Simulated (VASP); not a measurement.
Input of a VASP 6.6.1 run:

INCAR

```
ALGO = Normal ; EDIFF = 1E-6
ENCUT = 600 ; GGA = PE
GGA_COMPAT = F ; ISIF = 2
ISMEAR = -1 ; LASPH = T
LCHARG = T ; LELF = T
LREAL = F ; LVHAR = T
LWAVE = F ; NBANDS = 16
NELM = 120 ; PREC = Accurate
SIGMA = 0.05
```

Contents of KPOINTS:

```
k-points
0
Gamma
  9 9 9
```

The input POSCAR:

```
TiO
1.0
    0.0000000000      2.4856450313      2.4856450313
    2.4856450313      0.0000000000      2.4856450313
    2.4856450313      2.4856450313      0.0000000000
Ti O
1 1
Direct
    0.0000000000      0.0000000000      0.0000000000
    0.2500000000      0.2500000000      0.2500000000
```

Potentials or basis: VASP PAW PBE potentials, release 64 (Ti_sv, O).

Run with:

```sh
$ cat potpaw_PBE.64/Ti_sv/POTCAR potpaw_PBE.64/O/POTCAR > POTCAR
$ mpirun -np 1 vasp_std > vasp.out
```

(1) Predict the pressure.

(2) Estimate the band gap on the k mesh.

## Answers

(1) -22.6 GPa.

(2) zero (bands 9 and 10 overlap by 0.38 eV).

Caveat: the cell stands under tension; semilocal functionals often make such compounds metallic where correlation or magnetic order opens a gap, which also shifts bond lengths.

The PBE single point behind this (2 atoms in its input) took 20 s on one MPI rank of Intel Xeon (Emerald Rapids). The host was shared with other jobs.
